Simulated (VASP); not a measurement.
AlN, 2 atoms in the cell. The cell holds a slab with vacuum, 2 atoms: a = 2.960 Å, b = 2.960 Å, c = 28.000 Å, α = 90.00°, β = 90.00°, γ = 120.00°. 

| Quantity | Value |
| --- | --- |
| Program | VASP 6.6.1 |
| Task | single point |
| Functional | r2SCAN |
| Potentials or basis | VASP PAW PBE potentials, release 64 (Al, N) |
| Cutoff | 580 eV |
| k mesh | 9 × 9 × 1 |
| Occupations | gaussian, width 0.02 eV |
| Spin | no spin polarisation |
| Dipole correction | yes |
| Further INCAR settings | ALGO = Normal; EDIFF = 1e-06; NBANDS = 11 |

Potentials or basis: VASP PAW PBE potentials, release 64 (Al, N).

Command:

```sh
$ cat potpaw_PBE.64/Al/POTCAR potpaw_PBE.64/N/POTCAR > POTCAR
$ cp INCAR.step1 INCAR
$ mpirun -np 1 vasp_std > vasp.out
$ cp INCAR.step2 INCAR
$ mpirun -np 1 vasp_std > vasp.out
```

Hardware: 1 thread of Intel(R) Xeon(R) Processor (Emerald Rapids) (shared host).

Task: How long does it take, and how much memory?

Result: It took 3.3 min on 1 thread of Intel(R) Xeon(R) Processor (Emerald Rapids), on a shared host, peak memory 0.4 GiB. Counts: k points 12.
